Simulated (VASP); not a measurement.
# Be (P6_3/mmc) in VASP: notebook

Be is run at these levels: PBE+D3(BJ); tasks: relaxation of shape and atoms at fixed volume, single point.

Program: VASP 6.6.1. These are calculated values, not measurements. Logs are shortened: lines on timing, memory, paths and dates and some standing lists are left out, and cuts for length are marked.

## 1. The cell of the first run

The structure is hexagonal, space group P6_3/mmc (No. 194). The conventional cell has a = 2.192 Å, b = 2.192 Å, c = 3.464 Å, α = 90.00°, β = 90.00°, γ = 120.00°. Within 2.8 Å of Be (site symmetry -6m2) lie 12 Be at 2.15 to 2.19 Å.

## 2. Relaxation of shape and atoms at fixed volume, PBE+D3(BJ) (7.21 Å³/atom)

File INCAR:

```
SYSTEM = Be
PREC = Accurate
ENCUT = 600
EDIFF = 1E-7
ISMEAR = 0
SIGMA = 0.1
LREAL = .False.
LASPH = .True.
NELM = 120
ALGO = Normal
ISIF = 4
LWAVE = .False.
LCHARG = .False.
GGA = PE
IVDW = 12
IBRION = 2
NSW = 50
EDIFFG = -0.01
GGA_COMPAT = .False.
NELMIN = 4
```

File KPOINTS:

```
Automatic mesh
0
Gamma
  21 21 12
  0 0 0
```

File POSCAR:

```
Be
1.0
    2.1918730170      0.0000000000      0.0000000000
   -1.0959365085      1.8982177146      0.0000000000
    0.0000000000      0.0000000000      3.4643969217
Be
2
Direct
    0.3333333333      0.6666666667      0.2500000000
    0.6666666667      0.3333333333      0.7500000000
```

Potentials or basis: VASP PAW PBE potentials, release 64 (Be).

Command:

```console
$ cat potpaw_PBE.64/Be/POTCAR > POTCAR
$ mpirun -np 1 vasp_std > vasp.out
```

OUTCAR:

```text
SYSTEM = Be
   PREC = Accurate
   ENCUT = 600
   EDIFF = 1E-7
   ISMEAR = 0
   LREAL = .False.
   LASPH = .True.
   NELM = 120
   ISIF = 4
   GGA = PE
   IVDW = 12
   IBRION = 2
   NSW = 50
   EDIFFG = -0.01
   NELMIN = 4
 IVDW          = 12

 ion  position               nearest neighbor table
   1  0.333  0.667  0.250-   2 2.15   2 2.15   2 2.15   2 2.15   2 2.15   2 2.15
   2  0.667  0.333  0.750-   1 2.15   1 2.15   1 2.15   1 2.15   1 2.15   1 2.15

  LATTYP: Found a hexagonal cell.
 ALAT       =     2.1918730170
 C/A-ratio  =     1.5805646106

  Lattice vectors:

 A1 = (   2.1918730170,   0.0000000000,   0.0000000000)
 A2 = (  -1.0959365085,   1.8982177146,   0.0000000000)
 A3 = (   0.0000000000,   0.0000000000,   3.4643969217)

Analysis of symmetry for initial positions (statically):
=====================================================================
 Subroutine PRICEL returns:
 Original cell was already a primitive cell.

 Routine SETGRP: Setting up the symmetry group for a
 hexagonal supercell.

 Subroutine GETGRP returns: Found 24 space group operations
 (whereof 12 operations were pure point group operations)
 out of a pool of 24 trial point group operations.

The static configuration has the point symmetry D_3d.
 The point group associated with its full space group is D_6h.

Analysis of symmetry for dynamics (positions and initial velocities):
=====================================================================
 Subroutine PRICEL returns:
 Original cell was already a primitive cell.

 Routine SETGRP: Setting up the symmetry group for a
 hexagonal supercell.

 Subroutine GETGRP returns: Found 24 space group operations
 (whereof 12 operations were pure point group operations)
 out of a pool of 24 trial point group operations.

The dynamic configuration has the point symmetry D_3d.
 The point group associated with its full space group is D_6h.

 Subroutine INISYM returns: Found 24 space group operations
 (whereof 12 operations are pure point group operations),
 and found     1 'primitive' translations

----------------------------------------------------------------------------------------

                                     Primitive cell

  volume of cell :      14.4142

  direct lattice vectors                    reciprocal lattice vectors
     2.191873017  0.000000000  0.000000000     0.456230809  0.263404980  0.000000000
    -1.095936508  1.898217715  0.000000000     0.000000000  0.526809961  0.000000000
     0.000000000  0.000000000  3.464396922     0.000000000  0.000000000  0.288650528

  length of vectors
     2.191873017  2.191873017  3.464396922     0.526809961  0.526809961  0.288650528

  position of ions in fractional coordinates (direct lattice)
     0.333333333  0.666666667  0.250000000
     0.666666667  0.333333333  0.750000000

  ion indices of the primitive-cell ions
   primitive index   ion index
                 1           1
                 2           2

----------------------------------------------------------------------------------------

 KPOINTS: Automatic mesh

Automatic generation of k-mesh.
 Grid dimensions read from file:
 generate k-points for:   21   21   12

 Generating k-lattice:

  Cartesian coordinates                     Fractional coordinates (reciprocal lattice)
[... 59 lines left out ...]
   NELM   =    120;   NELMIN=  4; NELMDL= -5     # of ELM steps
   EDIFF  = 0.1E-06   stopping-criterion for ELM
   LREAL  =      F    real-space projection
   EDIFFG = -.1E-01   stopping-criterion for IOM
   NSW    =     50    number of steps for IOM
   IBRION =      2    ionic relax: 0-MD 1-quasi-New 2-CG
   NFREE  =      1    steps in history (QN), initial steepest desc. (CG)
   ISIF   =      4    stress and relaxation
   ISYM   =      2    0-nonsym 1-usesym 2-fastsym
   POTIM  = 0.5000    time-step for ionic-motion
   TEBEG  =    0.0;   TEEND  =   0.0 temperature during run
   PSTRESS=    0.0 pullay stress
   NELECT =       4.0000    total number of electrons
   NUPDOWN=      -1.0000    fix difference up-down
   EMIN   =  10.00;   EMAX   =-10.00  energy-range for DOS
   EFERMI =   0.00;   METHOD = LEGACY
   ISMEAR =     0;   SIGMA  =   0.10  broadening in eV -4-tet -1-fermi 0-gaus
   EFERMI_NEDOS =   21; number of points for ismear=-14 and -15
   IALGO  =     38    algorithm
   IMIX   =      4    mixing-type and parameters
     AMIX     =   0.40;   BMIX     =  1.00
     AMIX_MAG =   1.60;   BMIX_MAG =  1.00
  volume/ion in A,a.u.               =       7.21        48.64
  Fermi-wavevector in a.u.,A,eV,Ry     =   1.067821  2.017889 15.513931  1.140242
  Thomas-Fermi vector in A             =   2.203450
   LORBIT       =      0    0 simple, 1 ext, 2 COOP (PROOUT), +10 PAW based schemes
   GGA     = PE    functional components
   LHFCALC =     F    Hartree Fock is set to
   AEXX    =    0.0000 exact exchange contribution
   IVDW    =    12    specifies the selected vdW correction
   LEPSILON=     F    determine dielectric tensor
   LRPA    =     F    only Hartree local field effects (RPA)
 conjugate gradient relaxation of ions
 non-spin polarized calculation
 Gauss-broadening in eV      SIGMA  =   0.10
  energy-cutoff  :      600.00
  volume of cell :       14.41
 maximum number of plane-waves:       500
 NGX is ok and might be reduce to    18

--------------------------------------- Ionic step        1  -------------------------------------------

 number of electron       4.0000000 magnetization

 Free energy of the ion-electron system (eV)
  ---------------------------------------------------
  ext. energy  EPLUGINS =         0.00000000
  ---------------------------------------------------
  free energy    TOTEN  =        -7.47482114 eV

  energy without entropy =       -7.47347338  energy(sigma->0) =       -7.47414726

------------------------ aborting loop because EDIFF is reached ----------------------------------------

 Edisp (eV)   -0.78169

 E8    (eV) :    -0.2712

  FORCE on cell =-STRESS in cart. coord.  units (eV):
  Direction    XX          YY          ZZ          XY          YZ          ZX
  --------------------------------------------------------------------------------------
  -------------------------------------------------------------------------------------
  Total       0.38739     0.38739     0.44114     0.00000     0.00000    -0.00000
  in kB      43.05970    43.05970    49.03397     0.00000     0.00000    -0.00000
  external pressure =       45.05 kB  Pullay stress =        0.00 kB

 VOLUME and BASIS-vectors are now :
 -----------------------------------------------------------------------------
  energy-cutoff  :      600.00
  volume of cell :       14.41
      direct lattice vectors                 reciprocal lattice vectors
     2.191873017  0.000000000  0.000000000     0.456230809  0.263404980  0.000000000
    -1.095936508  1.898217715  0.000000000     0.000000000  0.526809961  0.000000000
     0.000000000  0.000000000  3.464396922     0.000000000  0.000000000  0.288650528

 POSITION                                       TOTAL-FORCE (eV/Angst)
 -----------------------------------------------------------------------------------
     -0.00000      1.26548      0.86610         0.000000      0.000000      0.000000
      1.09594      0.63274      2.59830        -0.000000     -0.000000      0.000000
 -----------------------------------------------------------------------------------
    total drift:                                0.000000     -0.000000      0.000000

  FREE ENERGIE OF THE ION-ELECTRON SYSTEM (eV)
  ---------------------------------------------------
  free  energy   TOTEN  =        -8.2565137451 eV

  energy  without entropy=       -8.2551659852  energy(sigma->0) =       -8.25583987

--------------------------------------- Ionic step        2  -------------------------------------------

 number of electron       4.0000000 magnetization

 Free energy of the ion-electron system (eV)
  ---------------------------------------------------
  ext. energy  EPLUGINS =         0.00000000
  ---------------------------------------------------
  free energy    TOTEN  =        -7.47484628 eV

  energy without entropy =       -7.47350303  energy(sigma->0) =       -7.47417465

 E-fermi :   7.8568     XC(G=0): -10.9142

 val. band max:        7.8392768063   @ k =   0.3333   0.0476   0.0000
 cond. band min:       7.9006163510   @ k =   0.3333   0.2857   0.0833
 fundamental gap:      0.0613395448
 Fermi energy:         7.8567626528

 k-point     1 :       0.0000    0.0000    0.0000
  band No.  band energies     occupation
      1      -4.0562      2.00000
      2       2.9746      2.00000
      3       9.1611      0.00000
      4      25.1182      0.00000
      5      25.1182      0.00000
      6      28.1265      0.00000
[... 199 lines left out ...]
 k-point    24 :       0.1905    0.0952    0.0000
  band No.  band energies     occupation
      1      -2.1587      2.00000
      2       5.5221      2.00000
      3       9.3399      0.00000
      4      16.7185      0.00000
      5      19.2373      0.00000
      6      25.2478      0.00000

 [... further k-points ...]

------------------------ aborting loop because EDIFF is reached ----------------------------------------

 Edisp (eV)   -0.78169

 E8    (eV) :    -0.2712

  FORCE on cell =-STRESS in cart. coord.  units (eV):
  Direction    XX          YY          ZZ          XY          YZ          ZX
  --------------------------------------------------------------------------------------
  -------------------------------------------------------------------------------------
  Total       0.40311     0.40311     0.40541     0.00000     0.00000     0.00000
  in kB      44.80694    44.80694    45.06309     0.00000     0.00000     0.00000
  external pressure =       44.89 kB  Pullay stress =        0.00 kB

 VOLUME and BASIS-vectors are now :
 -----------------------------------------------------------------------------
  energy-cutoff  :      600.00
  volume of cell :       14.41
      direct lattice vectors                 reciprocal lattice vectors
     2.190926189  0.000000000 -0.000000000     0.456427973  0.263518813  0.000000000
    -1.095463095  1.897397738  0.000000000    -0.000000000  0.527037626 -0.000000000
    -0.000000000  0.000000000  3.467391908     0.000000000 -0.000000000  0.288401204

 POSITION                                       TOTAL-FORCE (eV/Angst)
 -----------------------------------------------------------------------------------
     -0.00000      1.26493      0.86685        -0.000000      0.000000      0.000000
      1.09546      0.63247      2.60054         0.000000     -0.000000      0.000000
 -----------------------------------------------------------------------------------
    total drift:                                0.000000     -0.000000      0.000000

  FREE ENERGIE OF THE ION-ELECTRON SYSTEM (eV)
  ---------------------------------------------------
  free  energy   TOTEN  =        -8.2565377944 eV

  energy  without entropy=       -8.2551945477  energy(sigma->0) =       -8.25586617

 reached required accuracy - stopping structural energy minimisation
```

Run time: 32 s. Hardware: 1 thread of Intel Xeon (Emerald Rapids), shared host; peak memory 0.16 GiB.

What came out:

```yaml
Free_energy: -8.2565 eV
Energy_gained_by_relaxing: 0.0 meV/atom
Ionic_steps: 2
Pressure_after_relaxing: 4.5 GPa
Band_gap_on_the_k_mesh: zero (bands 2 and 3 overlap by 2.18 eV)
Dispersion_energy_per_atom: -0.391 eV
```

Final structure:
```cif
data_structure
_symmetry_space_group_name_H-M 'P 1'
_symmetry_Int_Tables_number 1
_cell_length_a 2.1909
_cell_length_b 2.1909
_cell_length_c 3.4674
_cell_angle_alpha 90.000
_cell_angle_beta 90.000
_cell_angle_gamma 120.000
_cell_volume 14.41
loop_
_atom_site_label
_atom_site_type_symbol
_atom_site_fract_x
_atom_site_fract_y
_atom_site_fract_z
_atom_site_occupancy
Be1 Be 0.33333 0.66667 0.25000 1
Be2 Be 0.66667 0.33333 0.75000 1
```

Levels at points of the mesh, in eV from the Fermi level:
```tsv
k point	band 1	band 2	band 3	band 4	band 5	band 6
(0.00, 0.00, 0.00)	-11.91	-4.88	1.30	17.26	17.26	20.27
(0.00, 0.00, 0.50)	-9.69	-9.69	11.30	11.30	19.02	19.02
```

## 3. Single point, PBE+D3(BJ) (7.65 Å³/atom)

This run uses another cell than the first one, of 7.65 Å³/atom.

File INCAR:

```
ALGO     = Normal         # electronic algorithm
EDIFF    = 1E-6           # SCF threshold, eV
ENCUT    = 600            # plane-wave cutoff, eV
GGA      = PE             # functional
GGA_COMPAT= False        
ISIF     = 2              # what is computed and relaxed
ISMEAR   = 0              # smearing method
IVDW     = 12             # dispersion correction
LASPH    = True           # aspherical terms in the spheres
LCHARG   = False          # write CHGCAR
LREAL    = False          # projectors in reciprocal space
LWAVE    = False          # write WAVECAR
NBANDS   = 9              # bands
NELM     = 120            # most SCF steps
PREC     = Accurate       # precision mode
SIGMA    = 0.1            # smearing width, eV
```

File KPOINTS:

```
k-points
0
Gamma
  21 21 12
```

File POSCAR:

```
Be
1.0
    2.2370000664      0.0000000000      0.0000000000
   -1.1185000332      1.9372988857      0.0000000000
    0.0000000000      0.0000000000      3.5317659985
Be
2
Direct
    0.3333333333      0.6666666667      0.2500000000
    0.6666666667      0.3333333333      0.7500000000
```

Potentials or basis: VASP PAW PBE potentials, release 64 (Be).

Command:

```console
$ cat potpaw_PBE.64/Be/POTCAR > POTCAR
$ mpirun -np 1 vasp_std > vasp.out
```

Wall time 24 s (1 thread of Intel Xeon 8481C, shared host); peak memory 0.17 GiB.

The run converged. Its results:

```yaml
Free_energy: -8.2581 eV
Pressure: -3.6 GPa
Band_gap_on_the_k_mesh: zero (bands 2 and 3 overlap by 2.12 eV)
Dispersion_energy_per_atom: -0.367 eV
```

Levels at points of the mesh, in eV from the Fermi level:
```csv
k point,band 1,band 2,band 3,band 4,band 5
"(0.00, 0.00, 0.00)",-11.58,-4.63,1.13,16.42,16.42
"(0.00, 0.00, 0.50)",-9.39,-9.39,10.86,10.86,18.11
```

Caveat: the cell stands under tension.

## 4. Single point, PBE+D3(BJ) (6.98 Å³/atom)

This run uses another cell than the first one, of 6.98 Å³/atom.

File INCAR:

```
ALGO = Normal ; EDIFF = 1E-6
ENCUT = 600 ; GGA = PE
GGA_COMPAT = False ; ISIF = 2
ISMEAR = 0 ; IVDW = 12
LASPH = True ; LCHARG = True
LELF = True ; LREAL = False
LVHAR = True ; LWAVE = False
NBANDS = 9 ; NELM = 120
PREC = Accurate ; SIGMA = 0.1
```

KPOINTS is that of step 3.

File POSCAR:

```
Be
1.0
    2.1674384659      0.0000000000      0.0000000000
   -1.0837192330      1.8770567726      0.0000000000
    0.0000000000      0.0000000000      3.4333730258
Be
2
Direct
    0.3333333333      0.6666666667      0.2500000000
    0.6666666667      0.3333333333      0.7500000000
```

Command:

```console
$ cat potpaw_PBE.64/Be/POTCAR > POTCAR
$ mpirun -np 1 vasp_std > vasp.out
```

Wall time 29 s (1 thread of Intel Xeon 8481C, shared host); peak memory 0.17 GiB.

The run converged. Its results:

```
Free energy                : -8.2374 eV
Pressure                   : 9.4 GPa
Band gap on the k mesh     : zero (bands 2 and 3 overlap by 2.22 eV)
Dispersion energy per atom : -0.404 eV
```

Stress tensor (GPa, compression positive):
```
9.33 0.00 0.00
0.00 9.33 0.00
0.00 0.00 9.49
```

Levels at points of the mesh, in eV from the Fermi level:
```csv
k point,band 1,band 2,band 3,band 4,band 5
"(0.00, 0.00, 0.00)",-12.09,-5.01,1.41,17.71,17.71
"(0.00, 0.00, 0.50)",-9.85,-9.85,11.55,11.55,19.52
```

Caveat: the cell stands under pressure.

## 5. Single point, PBE+D3(BJ)

This run uses another cell than the first one, of 7.43 Å³/atom.

File INCAR:

```
SYSTEM = Be
  ALGO = Normal
  EDIFF = 1E-6
  ENCUT = 600
  GGA = PE
  GGA_COMPAT = .FALSE.
  ISIF = 2
  ISMEAR = 0
  IVDW = 12
  LASPH = .TRUE.
  LCHARG = .TRUE.
  LELF = .TRUE.
  LREAL = .FALSE.
  LVHAR = .TRUE.
  LWAVE = .FALSE.
  NBANDS = 9
  NELM = 120
  PREC = Accurate
  SIGMA = 0.1
```

File KPOINTS:

```
k-points
0
G
  21 21 12
  0 0 0
```

File POSCAR:

```
Be
1.0
    2.2142406131      0.0000000000      0.0000000000
   -1.1071203066      1.9175886210      0.0000000000
    0.0000000000      0.0000000000      3.4997503524
Be
2
Direct
    0.3333333333      0.6666666667      0.2500000000
    0.6666666667      0.3333333333      0.7500000000
```

Command:

```console
$ cat potpaw_PBE.64/Be/POTCAR > POTCAR
$ mpirun -np 1 vasp_std > vasp.out
```

Wall time 46 s (1 thread of Intel Xeon (Emerald Rapids), shared host); peak memory 0.17 GiB.

It converged, with:

```
Free energy                : -8.2629 eV
Pressure                   : 0.2 GPa
Band gap on the k mesh     : zero (bands 2 and 3 overlap by 2.15 eV)
Dispersion energy per atom : -0.379 eV
```

Levels at points of the mesh, in eV from the Fermi level:
```csv
k point,band 1,band 2,band 3,band 4,band 5
"(0.00, 0.00, 0.00)",-11.74,-4.75,1.22,16.83,16.83
"(0.00, 0.00, 0.50)",-9.54,-9.54,11.08,11.08,18.55
```

(Continued in part 2 of 2.)

The gap in the log of VASP goes by the Fermi energy; the results here count the filled bands.